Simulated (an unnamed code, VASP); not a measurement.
## Two plane-wave programs on Sn2C3

The input INCAR:

```
ALGO = Normal
EDIFF = 1E-7
EDIFFG = -0.08
ENCUT = 600
GGA = PE
GGA_COMPAT = F
IBRION = 2
ISIF = 3
ISMEAR = 0
LASPH = T
LCHARG = F
LREAL = F
LWAVE = F
NELM = 120
NELMIN = 4
NSW = 36
PREC = Accurate
SIGMA = 0.2
```

The input KPOINTS:

```
k-points
0
Gamma
  3 3 3
```

The input POSCAR:

```
Sn2C3
1.0
    5.8700028700      0.0000000000      0.0000000000
    0.0000000000      5.8700028700      0.0000000000
    0.0000000000      0.0000000000      5.8700028700
Sn C
4 6
Direct
    0.2500000000      0.2500000000      0.2500000000
    0.2500000000      0.7500000000      0.7500000000
    0.7500000000      0.7500000000      0.2500000000
    0.7500000000      0.2500000000      0.7500000000
    0.0000000000      0.5000000000      0.5000000000
    0.0000000000      0.5000000000      0.0000000000
    0.5000000000      0.0000000000      0.5000000000
    0.0000000000      0.0000000000      0.5000000000
    0.5000000000      0.0000000000      0.0000000000
    0.5000000000      0.5000000000      0.0000000000
```

Input for the unnamed code:

```yaml
crystal:
  lattice:
    - [5.87000287, 0.0, 0.0]
    - [0.0, 5.87000287, 0.0]
    - [0.0, 0.0, 5.87000287]
  atoms:
    - { symbol: Sn, position: [0.25, 0.25, 0.25] }
    - { symbol: Sn, position: [0.25, 0.75, 0.75] }
    - { symbol: Sn, position: [0.75, 0.75, 0.25] }
    - { symbol: Sn, position: [0.75, 0.25, 0.75] }
    - { symbol: C, position: [0.0, 0.5, 0.5] }
    - { symbol: C, position: [0.0, 0.5, 0.0] }
    - { symbol: C, position: [0.5, 0.0, 0.5] }
    - { symbol: C, position: [0.0, 0.0, 0.5] }
    - { symbol: C, position: [0.5, 0.0, 0.0] }
    - { symbol: C, position: [0.5, 0.5, 0.0] }
basis:
  ecutwfc: 420
kpoints:
  mp_grid: { grid: [3, 3, 3] }
hamiltonian:
  xc: pbe
scf:
  occupations: { method: gaussian, width: 0.2 }
  lower_state_search: "off"
output:
  forces: true
  stress: true
  eigenvalues: true
relax:
  adjacent_minimum: "off"
  f_tol: 0.08
  max_steps: 16
  cell: { stress_tol: 0.8 }
```

Change from the starting cell: species swapped into the Zn3As2 type (Pn-3m, No. 224).

Alike in both runs: task relaxation of cell and atoms; functional PBE; k mesh 3 × 3 × 3; occupations gaussian, width 0.2 eV; no spin polarisation.

|  | VASP | unnamed code |
| --- | --- | --- |
| version | VASP 6.6.1 | unnamed code |
| potentials or method | VASP PAW PBE potentials, release 64 (Sn_d, C), cutoff 600 eV | scalar-relativistic, plane waves, PAW |
| valence electrons in the cell | 80 | 80 |

|  | VASP | unnamed code | unnamed code less VASP |
| --- | --- | --- | --- |
| gap on the k mesh at the Fermi level, each at its own relaxed structure (eV) | none | none | - |
| relaxed volume (Å³/atom) | 15.52 | 15.56 | +0.034 |
| relaxed length of the cell vector where the two differ most in proportion (Å) | 5.374 | 5.378 | +0.0040 |

A gap of «none» marks a metal or a gap that the smearing closes.

Noted on VASP's run: the volume moved by over 15 %.

How long it took:

- unnamed code: 68 s of wall time on 1 thread of an Intel Xeon at 2.5 GHz (Skylake/Cascade Lake), started by `dft run input.yaml --threads 1 --pin off --max-ram 2560MiB --backend cpu --events-out ev --progress --plain --runs-dir out`.

Each time is that of a single run on a shared host, so it is rough. The unnamed code's time covers its whole relaxation, of 6 steps. The unnamed code was a development build.
